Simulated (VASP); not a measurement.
# YCl4F (P-1) in VASP: single point with PBE+U

Aim: the single point of YCl4F with PBE+U.

Everything below comes from runs of VASP 6.6.1. Logs are shortened: lines on timing, memory, paths and dates and some standing lists are left out, and cuts for length are marked.

### 1 The cell of the first run

The typed cell holds 12 atoms: a = 8.230 Å, b = 6.057 Å, c = 6.883 Å, α = 85.96°, β = 104.30°, γ = 111.24°.

### 2 Single point, PBE+U

Input file POSCAR:

```
YCl4F
1.0
    8.2300470000      0.0000000000      0.0000000000
   -2.1941950000      5.6452870000      0.0000000000
   -1.7000640000     -0.1405210000      6.6681570000
F Cl Y
2 8 2
Direct
    0.7827000000      0.1353000000      0.2467000000
    0.2173000000      0.8647000000      0.7533000000
    0.5299000000      0.0807000000      0.2646000000
    0.4701000000      0.9193000000      0.7354000000
    0.0823000000      0.1162000000      0.3475000000
    0.9177000000      0.8838000000      0.6525000000
    0.7135000000      0.4502000000      0.4478000000
    0.2865000000      0.5498000000      0.5522000000
    0.8963000000      0.7507000000      0.1564000000
    0.1037000000      0.2493000000      0.8436000000
    0.7067000000      0.3079000000      0.9685000000
    0.2933000000      0.6921000000      0.0315000000
```

Input file INCAR.step1:

```
SYSTEM = YCl4F
PREC     = Accurate       ! precision mode
ENCUT    = 520            ! plane-wave cutoff, eV
EDIFF    = 1E-7           ! SCF threshold, eV
ISMEAR   = -1             ! smearing method
SIGMA    = 0.1            ! smearing width, eV
LREAL    = .FALSE.        ! projectors in reciprocal space
LASPH    = .TRUE.         ! aspherical terms in the spheres
NELM     = 150            ! most SCF steps
ALGO     = Normal         ! electronic algorithm
ISIF     = 2              ! what is computed and relaxed
LWAVE    = .FALSE.        ! write WAVECAR
LCHARG   = .TRUE.         ! write CHGCAR
LMAXMIX  = 4              ! l up to which the mixer works
LDAU     = .TRUE.         ! DFT+U
LDAUTYPE = 2            
LDAUL    = -1 -1 2        ! shell
LDAUU    = 0 0 5.06       ! U, eV
LDAUJ    = 0 0 0        
LDAUPRINT= 1            
GGA      = PE             ! functional
NBANDS   = 58             ! bands
```

Input file KPOINTS.step1:

```
Automatic mesh
0
Gamma
  3 3 3
  0.5 0.5 0.5
```

Input file INCAR.step2:

```
SYSTEM = YCl4F
PREC     = Accurate       ! precision mode
ENCUT    = 520            ! plane-wave cutoff, eV
EDIFF    = 1E-7           ! SCF threshold, eV
ISMEAR   = -5             ! smearing method
SIGMA    = 0.1            ! smearing width, eV
LREAL    = .FALSE.        ! projectors in reciprocal space
LASPH    = .TRUE.         ! aspherical terms in the spheres
NELM     = 150            ! most SCF steps
ALGO     = Normal         ! electronic algorithm
ISIF     = 2              ! what is computed and relaxed
LWAVE    = .FALSE.        ! write WAVECAR
LCHARG   = .FALSE.        ! write CHGCAR
LMAXMIX  = 4              ! l up to which the mixer works
LDAU     = .TRUE.         ! DFT+U
LDAUTYPE = 2            
LDAUL    = -1 -1 2        ! shell
LDAUU    = 0 0 5.06       ! U, eV
LDAUJ    = 0 0 0        
LDAUPRINT= 1            
GGA      = PE             ! functional
LORBIT   = 11             ! projections on sites
NBANDS   = 58             ! bands
NEDOS    = 2001           ! points of the DOS
ICHARG   = 11             ! starting density
```

Input file KPOINTS.step2:

```
regular mesh
0
G
  5 5 5
  0 0 0
```

Potentials or basis: VASP PAW PBE potentials, release 64 (F, Cl, Y_sv).

Started as:

```
$ cat potpaw_PBE.64/F/POTCAR potpaw_PBE.64/Cl/POTCAR potpaw_PBE.64/Y_sv/POTCAR > POTCAR
$ cp INCAR.step1 INCAR
$ cp KPOINTS.step1 KPOINTS
$ mpirun -np 1 vasp_std > vasp.out
$ cp INCAR.step2 INCAR
$ cp KPOINTS.step2 KPOINTS
$ mpirun -np 1 vasp_std > vasp.out
```

OUTCAR:

```text
SYSTEM = YCl4F
   PREC = Accurate
   ENCUT = 520
   EDIFF = 1E-7
   ISMEAR = -5
   LREAL = .FALSE.
   LASPH = .TRUE.
   NELM = 150
   ISIF = 2
   GGA = PE
   LORBIT = 11
   ICHARG = 11

 ion  position               nearest neighbor table
   1  0.783  0.135  0.247-   3 2.02  11 2.18
   2  0.217  0.865  0.753-   4 2.02  12 2.18
   3  0.530  0.081  0.265-   1 2.02   7 2.43  12 2.75  11 2.79
   4  0.470  0.919  0.735-   2 2.02   8 2.43  11 2.75  12 2.79
   5  0.082  0.116  0.347-   9 2.44
   6  0.918  0.884  0.653-  10 2.44
   7  0.714  0.450  0.448-   3 2.43  11 3.45
   8  0.286  0.550  0.552-   4 2.43  12 3.45
   9  0.896  0.751  0.156-   5 2.44  11 2.79
  10  0.104  0.249  0.844-   6 2.44  12 2.79
  11  0.707  0.308  0.968-   1 2.18   4 2.75   9 2.79   3 2.79   7 3.45  12 4.12
  12  0.293  0.692  0.032-   2 2.18   3 2.75  10 2.79   4 2.79   8 3.45  11 4.12

  LATTYP: Found a triclinic cell.
 ALAT       =     6.8828977569
 B/A-ratio  =     1.7379412713
 C/A-ratio  =     1.4053590838
 COS(alpha) =     0.0054959382
 COS(beta)  =     0.5455215330
 COS(gamma) =     0.7453311820

  Lattice vectors:

 A1 = (   1.7000640000,   0.1405210000,  -6.6681570000)
 A2 = (   9.9301110000,   0.1405210000,  -6.6681570000)
 A3 = (  -4.3357880000,  -5.5047660000,  -6.6681570000)

Analysis of symmetry for initial positions (statically):
=====================================================================
 Subroutine PRICEL returns:
 Original cell was already a primitive cell.

 Routine SETGRP: Setting up the symmetry group for a
 triclinic supercell.

 Subroutine GETGRP returns: Found  2 space group operations
 (whereof  2 operations were pure point group operations)
 out of a pool of  2 trial point group operations.

The static configuration has the point symmetry S_2 .

Analysis of symmetry for dynamics (positions and initial velocities):
=====================================================================
 Subroutine PRICEL returns:
 Original cell was already a primitive cell.

 Routine SETGRP: Setting up the symmetry group for a
 triclinic supercell.

 Subroutine GETGRP returns: Found  2 space group operations
 (whereof  2 operations were pure point group operations)
 out of a pool of  2 trial point group operations.

The dynamic configuration has the point symmetry S_2 .

 Subroutine INISYM returns: Found  2 space group operations
 (whereof  2 operations are pure point group operations),
 and found     1 'primitive' translations

----------------------------------------------------------------------------------------

                                     Primitive cell

  volume of cell :     309.8091

  direct lattice vectors                    reciprocal lattice vectors
     8.230047000  0.000000000  0.000000000     0.121505989  0.047226622  0.031973496
    -2.194195000  5.645287000  0.000000000     0.000000000  0.177138913  0.003732926
    -1.700064000 -0.140521000  6.668157000     0.000000000  0.000000000  0.149966475

  length of vectors
     8.230047000  6.056711732  6.882897757     0.134225048  0.177178241  0.149966475
[... 168 lines left out ...]
  o =  0.0252  v =  0.0000  0.0000  0.0000  0.0000  0.0000  0.5551 -0.1443  0.4012 -0.3751 -0.6078      0.0000  0.0000  0.0000  0.0000  0.0000  0.0000  0.0000  0.0000  0.0000  0.0000
  o =  0.0307  v = -0.4339  0.4329  0.5944 -0.4839  0.1920  0.0000  0.0000  0.0000  0.0000  0.0000      0.0000  0.0000  0.0000  0.0000  0.0000  0.0000  0.0000  0.0000  0.0000  0.0000
  o =  0.0307  v =  0.0000  0.0000  0.0000  0.0000  0.0000 -0.4339  0.4329  0.5944 -0.4839  0.1920      0.0000  0.0000  0.0000  0.0000  0.0000  0.0000  0.0000  0.0000  0.0000  0.0000
  o =  0.0366  v =  0.6172  0.2317  0.3822  0.3416  0.5501  0.0000  0.0000  0.0000  0.0000  0.0000      0.0000  0.0000  0.0000  0.0000  0.0000  0.0000  0.0000  0.0000  0.0000  0.0000
  o =  0.0366  v =  0.0000  0.0000  0.0000  0.0000  0.0000  0.6172  0.2317  0.3822  0.3416  0.5501      0.0000  0.0000  0.0000  0.0000  0.0000  0.0000  0.0000  0.0000  0.0000  0.0000
  o =  0.0637  v =  0.0000  0.0000  0.0000  0.0000  0.0000  0.2619 -0.2524 -0.3572 -0.7024  0.4968      0.0000  0.0000  0.0000  0.0000  0.0000  0.0000  0.0000  0.0000  0.0000  0.0000
  o =  0.0637  v =  0.2619 -0.2524 -0.3572 -0.7024  0.4968  0.0000  0.0000  0.0000  0.0000  0.0000      0.0000  0.0000  0.0000  0.0000  0.0000  0.0000  0.0000  0.0000  0.0000  0.0000
  o =  0.1186  v =  0.0000  0.0000  0.0000  0.0000  0.0000 -0.2326 -0.8212  0.4605  0.1231  0.2105      0.0000  0.0000  0.0000  0.0000  0.0000  0.0000  0.0000  0.0000  0.0000  0.0000
  o =  0.1186  v = -0.2326 -0.8212  0.4605  0.1231  0.2105  0.0000  0.0000  0.0000  0.0000  0.0000      0.0000  0.0000  0.0000  0.0000  0.0000  0.0000  0.0000  0.0000  0.0000  0.0000

atom =  12  type =  3  l = 2

 onsite density matrix

spin component  1

  0.0383  0.0159 -0.0123 -0.0062  0.0039
  0.0159  0.0923 -0.0294 -0.0028 -0.0191
 -0.0123 -0.0294  0.0535  0.0149  0.0052
 -0.0062 -0.0028  0.0149  0.0482 -0.0094
  0.0039 -0.0191  0.0052 -0.0094  0.0425

spin component  2

  0.0383  0.0159 -0.0123 -0.0062  0.0039
  0.0159  0.0923 -0.0294 -0.0028 -0.0191
 -0.0123 -0.0294  0.0535  0.0149  0.0052
 -0.0062 -0.0028  0.0149  0.0482 -0.0094
  0.0039 -0.0191  0.0052 -0.0094  0.0425

 occupancies and eigenvectors

  o =  0.0252  v =  0.5551 -0.1443  0.4012 -0.3751 -0.6078  0.0000  0.0000  0.0000  0.0000  0.0000      0.0000  0.0000  0.0000  0.0000  0.0000  0.0000  0.0000  0.0000  0.0000  0.0000
  o =  0.0252  v =  0.0000  0.0000  0.0000  0.0000  0.0000  0.5551 -0.1443  0.4012 -0.3751 -0.6078      0.0000  0.0000  0.0000  0.0000  0.0000  0.0000  0.0000  0.0000  0.0000  0.0000
  o =  0.0307  v = -0.4339  0.4329  0.5944 -0.4839  0.1920  0.0000  0.0000  0.0000  0.0000  0.0000      0.0000  0.0000  0.0000  0.0000  0.0000  0.0000  0.0000  0.0000  0.0000  0.0000
  o =  0.0307  v =  0.0000  0.0000  0.0000  0.0000  0.0000 -0.4339  0.4329  0.5944 -0.4839  0.1920      0.0000  0.0000  0.0000  0.0000  0.0000  0.0000  0.0000  0.0000  0.0000  0.0000
  o =  0.0366  v =  0.6172  0.2317  0.3822  0.3416  0.5501  0.0000  0.0000  0.0000  0.0000  0.0000      0.0000  0.0000  0.0000  0.0000  0.0000  0.0000  0.0000  0.0000  0.0000  0.0000
  o =  0.0366  v =  0.0000  0.0000  0.0000  0.0000  0.0000  0.6172  0.2317  0.3822  0.3416  0.5501      0.0000  0.0000  0.0000  0.0000  0.0000  0.0000  0.0000  0.0000  0.0000  0.0000
  o =  0.0637  v =  0.0000  0.0000  0.0000  0.0000  0.0000  0.2619 -0.2524 -0.3572 -0.7024  0.4968      0.0000  0.0000  0.0000  0.0000  0.0000  0.0000  0.0000  0.0000  0.0000  0.0000
  o =  0.0637  v =  0.2619 -0.2524 -0.3572 -0.7024  0.4968  0.0000  0.0000  0.0000  0.0000  0.0000      0.0000  0.0000  0.0000  0.0000  0.0000  0.0000  0.0000  0.0000  0.0000  0.0000
  o =  0.1186  v =  0.0000  0.0000  0.0000  0.0000  0.0000 -0.2326 -0.8212  0.4605  0.1231  0.2105      0.0000  0.0000  0.0000  0.0000  0.0000  0.0000  0.0000  0.0000  0.0000  0.0000
  o =  0.1186  v = -0.2326 -0.8212  0.4605  0.1231  0.2105  0.0000  0.0000  0.0000  0.0000  0.0000      0.0000  0.0000  0.0000  0.0000  0.0000  0.0000  0.0000  0.0000  0.0000  0.0000

 number of electron      92.0000019 magnetization

 Free energy of the ion-electron system (eV)
  ---------------------------------------------------
  ext. energy  EPLUGINS =         0.00000000
  ---------------------------------------------------
  free energy    TOTEN  =       -37.10389153 eV

  energy without entropy =      -37.10389153  energy(sigma->0) =      -37.10389153

 E-fermi :   1.5887     XC(G=0):  -8.2024

 val. band max:        1.6137703316   @ k =   0.0000  -0.4000   0.2000
 cond. band min:       1.5485239386   @ k =  -0.4000   0.4000   0.2000
 fundamental gap:     -0.0652463930
 Fermi energy:         1.5886506879

 k-point     1 :       0.0000    0.0000    0.0000
  band No.  band energies     occupation
      1     -43.7421      2.00000
      2     -43.7399      2.00000
      3     -23.8539      2.00000
      4     -23.8515      2.00000
      5     -23.7189      2.00000
      6     -23.6994      2.00000
[... 1453 lines left out ...]
     57       5.4821      0.00000
     58       5.5981      0.00000

 [... further k-points ...]

------------------------ aborting loop because EDIFF is reached ----------------------------------------

  FORCE on cell =-STRESS in cart. coord.  units (eV):
  Direction    XX          YY          ZZ          XY          YZ          ZX
  --------------------------------------------------------------------------------------
  -------------------------------------------------------------------------------------
  Total       25.4919272      3.3017023     -2.3303690      5.2109865      0.3452072     -3.2512870
  in kB      131.8314696     17.0747495    -12.0515003     26.9486104      1.7852389    -16.8140268
  external PRESSURE =      45.6182396 kB  Pullay stress =       0.0000000 kB

 VOLUME and BASIS-vectors are now :
 -----------------------------------------------------------------------------
  energy-cutoff  :      520.00
  volume of cell :      309.81
      direct lattice vectors                 reciprocal lattice vectors
     8.230047000  0.000000000  0.000000000     0.121505989  0.047226622  0.031973496
    -2.194195000  5.645287000  0.000000000     0.000000000  0.177138913  0.003732926
    -1.700064000 -0.140521000  6.668157000     0.000000000  0.000000000  0.149966475

 POSITION                                       TOTAL-FORCE (eV/Angst)
 -----------------------------------------------------------------------------------
      5.72538      0.72914      1.64503         3.550986      1.096634     -1.812088
     -1.38959      4.77563      5.02312        -3.550986     -1.096634      1.812088
      3.73419      0.41839      1.76439        -5.200831     -2.299059     -1.126867
      0.60159      5.08637      4.90376         5.200831      2.299059      1.126867
     -0.16840      0.60715      2.31718         2.130098      2.433900      0.345228
      4.50419      4.89761      4.35097        -2.130098     -2.433900     -0.345228
      4.12302      2.47858      2.98600        -0.500090      1.780788      2.447173
      0.21276      3.02618      3.68216         0.500090     -1.780788     -2.447173
      5.46352      4.21594      1.04290         0.705671     -0.921888     -1.518350
     -1.12773      1.28883      5.62526        -0.705671      0.921888      1.518350
      3.49407      1.60209      6.45811         0.882553     -0.330392      0.261393
      0.84172      3.90268      0.21005        -0.882553      0.330392     -0.261393
 -----------------------------------------------------------------------------------
    total drift:                                0.000000      0.000000      0.000000

  FREE ENERGIE OF THE ION-ELECTRON SYSTEM (eV)
  ---------------------------------------------------
  free  energy   TOTEN  =       -37.1038915291 eV

  energy  without entropy=      -37.1038915291  energy(sigma->0) =      -37.10389153

 total charge

# of ion       s       p       d       f       tot
--------------------------------------------------
    1        1.763   4.352   0.000   0.000   6.115
    2        1.763   4.352   0.000   0.000   6.115
    3        1.619   3.469   0.000   0.000   5.089
    4        1.619   3.469   0.000   0.000   5.089
    5        1.642   3.326   0.000   0.000   4.968
    6        1.642   3.326   0.000   0.000   4.968
    7        1.630   3.345   0.000   0.000   4.975
    8        1.630   3.345   0.000   0.000   4.975
    9        1.612   3.457   0.000   0.000   5.069
   10        1.612   3.457   0.000   0.000   5.069
   11        2.157   6.192   0.531   0.066   8.946
   12        2.157   6.192   0.531   0.066   8.946
--------------------------------------------------
tot         20.847  48.283   1.062   0.132  70.324
```

Wall time 35 min (1 thread of Oxide Virtual Turin-like, shared host); peak memory 0.97 GiB.

Results:

| Item | Value |
| --- | --- |
| Valence electrons inside the program's atomic spheres | F 6.12; Cl 5.09, 4.97, 5.07 (each value once); Y 8.95 |

Levels at points of the mesh, in eV from the Fermi level:
| k point | band 44 | band 45 | band 46 | band 47 | band 48 | band 49 |
| --- | --- | --- | --- | --- | --- | --- |
| (0.00, 0.00, 0.00) | -0.76 | -0.06 | -0.06 | 0.53 | 0.56 | 1.16 |

Eigenvalues of the final occupation matrices:
| site | spin | trace | eigenvalues |
| --- | --- | --- | --- |
| site 11 d | 1 | 0.27 | 0.03 0.03 0.04 0.06 0.12 |
| site 11 d | 2 | 0.27 | 0.03 0.03 0.04 0.06 0.12 |
| site 12 d | 1 | 0.27 | 0.03 0.03 0.04 0.06 0.12 |
| site 12 d | 2 | 0.27 | 0.03 0.03 0.04 0.06 0.12 |

Caveat: the k points lie up to 0.37 Å⁻¹ apart; U without spin polarisation on a metal has little footing.
